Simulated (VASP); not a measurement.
# ZnCd2SeS2 in VASP: notebook, part 2 of 2

VASP 6.6.1. Earlier steps stand in the parts before.

## Step 3: Single point, PBE

This run uses another cell than the first one, of 25.22 Å³/atom.

Contents of INCAR:

```
PREC = Accurate
ENCUT = 500
EDIFF = 1E-6
ISMEAR = 0
SIGMA = 0.1
LREAL = False
LASPH = True
NELM = 120
ALGO = Normal
ISIF = 2
LWAVE = False
LCHARG = False
GGA = PE
NBANDS = 36
GGA_COMPAT = False
```

Contents of KPOINTS:

```
Automatic mesh
0
Gamma
  6 6 2
```

Contents of POSCAR:

```
ZnCd2SeS2
1.0
    4.1354523895      0.0000000000      0.0000000000
   -2.0677261948      3.5814068255      0.0000000000
    0.0000000000      0.0000000000     10.2183138214
Zn Cd Se S
1 2 1 2
Direct
    0.0000000000      0.0000000000      0.0007181827
    0.3333333333      0.6666666667      0.3182254773
    0.6666666667      0.3333333333      0.6858632254
    0.3333333333      0.6666666667      0.5786643721
    0.6666666667      0.3333333333      0.9359382542
    0.0000000000      0.0000000000      0.2305904883
```

Potentials or basis: VASP PAW PBE potentials, release 64 (Zn, Cd, Se, S).

Launch:

```
cat potpaw_PBE.64/Zn/POTCAR potpaw_PBE.64/Cd/POTCAR potpaw_PBE.64/Se/POTCAR potpaw_PBE.64/S/POTCAR > POTCAR
mpirun -np 1 vasp_std > vasp.out
```

OUTCAR:

```text
PREC = Accurate
   ENCUT = 500
   EDIFF = 1E-6
   ISMEAR = 0
   LREAL = False
   LASPH = True
   NELM = 120
   ISIF = 2
   GGA = PE

 ion  position               nearest neighbor table
   1  0.000  0.000  0.001-   6 2.35   5 2.48   5 2.48   5 2.48
   2  0.333  0.667  0.318-   6 2.55   6 2.55   6 2.55   4 2.66
   3  0.667  0.333  0.686-   5 2.56   4 2.63   4 2.63   4 2.63
   4  0.333  0.667  0.579-   3 2.63   3 2.63   3 2.63   2 2.66
   5  0.667  0.333  0.936-   1 2.48   1 2.48   1 2.48   3 2.56
   6  0.000  0.000  0.231-   1 2.35   2 2.55   2 2.55   2 2.55

  LATTYP: Found a hexagonal cell.
 ALAT       =     4.1354523895
 C/A-ratio  =     2.4709059273

  Lattice vectors:

 A1 = (   4.1354523895,   0.0000000000,   0.0000000000)
 A2 = (  -2.0677261948,   3.5814068255,   0.0000000000)
 A3 = (   0.0000000000,   0.0000000000,  10.2183138214)

Analysis of symmetry for initial positions (statically):
=====================================================================
 Subroutine PRICEL returns:
 Original cell was already a primitive cell.

 Routine SETGRP: Setting up the symmetry group for a
 hexagonal supercell.

 Subroutine GETGRP returns: Found  6 space group operations
 (whereof  6 operations were pure point group operations)
 out of a pool of 24 trial point group operations.

The static configuration has the point symmetry C_3v.

Analysis of symmetry for dynamics (positions and initial velocities):
=====================================================================
 Subroutine PRICEL returns:
 Original cell was already a primitive cell.

 Routine SETGRP: Setting up the symmetry group for a
 hexagonal supercell.

 Subroutine GETGRP returns: Found  6 space group operations
 (whereof  6 operations were pure point group operations)
 out of a pool of 24 trial point group operations.

The dynamic configuration has the point symmetry C_3v.
[... 115 lines left out ...]
     AMIX     =   0.40;   BMIX     =  1.00
     AMIX_MAG =   1.60;   BMIX_MAG =  1.00
  volume/ion in A,a.u.               =      25.22       170.22
  Fermi-wavevector in a.u.,A,eV,Ry     =   1.161148  2.194251 18.344243  1.348264
  Thomas-Fermi vector in A             =   2.297723
   LORBIT       =      0    0 simple, 1 ext, 2 COOP (PROOUT), +10 PAW based schemes
   GGA     = PE    functional components
   LHFCALC =     F    Hartree Fock is set to
   AEXX    =    0.0000 exact exchange contribution
   IVDW    =     0    specifies the selected vdW correction
   LEPSILON=     F    determine dielectric tensor
   LRPA    =     F    only Hartree local field effects (RPA)
 non-spin polarized calculation
 Gauss-broadening in eV      SIGMA  =   0.10
  energy-cutoff  :      500.00
  volume of cell :      151.34
 maximum number of plane-waves:      3874
   NGX = 15   NGY = 15   NGZ = 37

 number of electron      53.9999970 magnetization

 Free energy of the ion-electron system (eV)
  ---------------------------------------------------
  ext. energy  EPLUGINS =         0.00000000
  ---------------------------------------------------
  free energy    TOTEN  =       -18.20571998 eV

  energy without entropy =      -18.20571993  energy(sigma->0) =      -18.20571995

 E-fermi :   1.6987     XC(G=0):  -9.0088

 val. band max:        1.3652562331   @ k =   0.0000   0.0000   0.0000
 cond. band min:       2.0213575578   @ k =   0.0000   0.0000   0.0000
 fundamental gap:      0.6561013247
 Fermi energy:         1.6987275760

 k-point     1 :       0.0000    0.0000    0.0000
  band No.  band energies     occupation
      1     -11.3912      2.00000
      2     -10.9882      2.00000
      3     -10.9118      2.00000
      4      -6.6518      2.00000
      5      -6.6518      2.00000
      6      -6.5182      2.00000
[... 535 lines left out ...]
     35       7.7518      0.00000
     36       8.6952      0.00000

------------------------ aborting loop because EDIFF is reached ----------------------------------------

  FORCE on cell =-STRESS in cart. coord.  units (eV):
  Direction    XX          YY          ZZ          XY          YZ          ZX
  --------------------------------------------------------------------------------------
  -------------------------------------------------------------------------------------
  Total        0.0588331      0.0588331      0.2008715     -0.0000000      0.0000000      0.0000000
  in kB        0.6228400      0.6228400      2.1265374     -0.0000000      0.0000000      0.0000000
  external PRESSURE =       1.1240725 kB  Pullay stress =       0.0000000 kB

 VOLUME and BASIS-vectors are now :
 -----------------------------------------------------------------------------
  energy-cutoff  :      500.00
  volume of cell :      151.34
      direct lattice vectors                 reciprocal lattice vectors
     4.135452390  0.000000000  0.000000000     0.241811513  0.139609942  0.000000000
    -2.067726195  3.581406825  0.000000000     0.000000000  0.279219884  0.000000000
     0.000000000  0.000000000 10.218313821     0.000000000  0.000000000  0.097863504

 POSITION                                       TOTAL-FORCE (eV/Angst)
 -----------------------------------------------------------------------------------
      0.00000      0.00000      0.00734         0.000000     -0.000000      0.007345
     -0.00000      2.38760      3.25173        -0.000000      0.000000      0.008424
      2.06773      1.19380      7.00837        -0.000000      0.000000      0.016693
     -0.00000      2.38760      5.91297         0.000000     -0.000000     -0.011022
      2.06773      1.19380      9.56371         0.000000     -0.000000      0.006711
      0.00000      0.00000      2.35625        -0.000000     -0.000000     -0.028151
 -----------------------------------------------------------------------------------
    total drift:                               -0.000001     -0.000001      0.001015

  FREE ENERGIE OF THE ION-ELECTRON SYSTEM (eV)
  ---------------------------------------------------
  free  energy   TOTEN  =       -18.2057199771 eV

  energy  without entropy=      -18.2057199290  energy(sigma->0) =      -18.20571995
```

OSZICAR:

```text
N       E                     dE             d eps       ncg     rms          rms(c)
DAV:   1     0.412766514705E+03    0.41277E+03   -0.24766E+04  1008   0.144E+03
DAV:   2     0.181240460733E+02   -0.39464E+03   -0.37819E+03  1060   0.358E+02
DAV:   3    -0.186835416343E+02   -0.36808E+02   -0.36411E+02  1164   0.112E+02
DAV:   4    -0.196032525183E+02   -0.91971E+00   -0.91709E+00  1204   0.173E+01
DAV:   5    -0.196153945245E+02   -0.12142E-01   -0.12138E-01  1216   0.199E+00    0.114E+01
DAV:   6    -0.182254112874E+02    0.13900E+01   -0.26390E+00  1388   0.249E+01    0.877E+00
DAV:   7    -0.182234494774E+02    0.19618E-02   -0.16826E+00  1108   0.660E+00    0.380E+00
DAV:   8    -0.182054828932E+02    0.17967E-01   -0.19577E-01  1200   0.377E+00    0.777E-01
DAV:   9    -0.182049342415E+02    0.54865E-03   -0.19625E-02  1128   0.130E+00    0.193E-01
DAV:  10    -0.182053410437E+02   -0.40680E-03   -0.17303E-03  1176   0.258E-01    0.107E-01
DAV:  11    -0.182056770487E+02   -0.33600E-03   -0.47788E-04  1096   0.174E-01    0.500E-02
DAV:  12    -0.182057093450E+02   -0.32296E-04   -0.17139E-04  1268   0.132E-01    0.184E-02
DAV:  13    -0.182057174081E+02   -0.80631E-05   -0.35346E-05  1128   0.565E-02    0.739E-03
DAV:  14    -0.182057197255E+02   -0.23174E-05   -0.61824E-06  1152   0.132E-02    0.458E-03
DAV:  15    -0.182057199771E+02   -0.25161E-06   -0.22453E-07   812   0.348E-03
   1 F= -.18205720E+02 E0= -.18205720E+02  d E =-.481121E-07
```

Run time: 1.8 min. Hardware: 1 thread of Intel Xeon 8481C, shared host; peak memory 0.29 GiB.

What came out:

```
Free energy            : -18.2057 eV
Pressure               : 0.1 GPa
Largest force          : 0.028 eV/Å
Band gap on the k mesh : 0.66 eV
```

Forces on the atoms (eV/Å):
```
Zn   0.000  0.000  0.007
Cd   0.000  0.000  0.008
Cd   0.000  0.000  0.017
Se   0.000  0.000 -0.011
S    0.000  0.000  0.007
S    0.000  0.000 -0.028
```

Caveat: semilocal functionals underestimate gaps, and a narrow one can read as zero.

The gap in the log of VASP goes by the Fermi energy; the results here count the filled bands.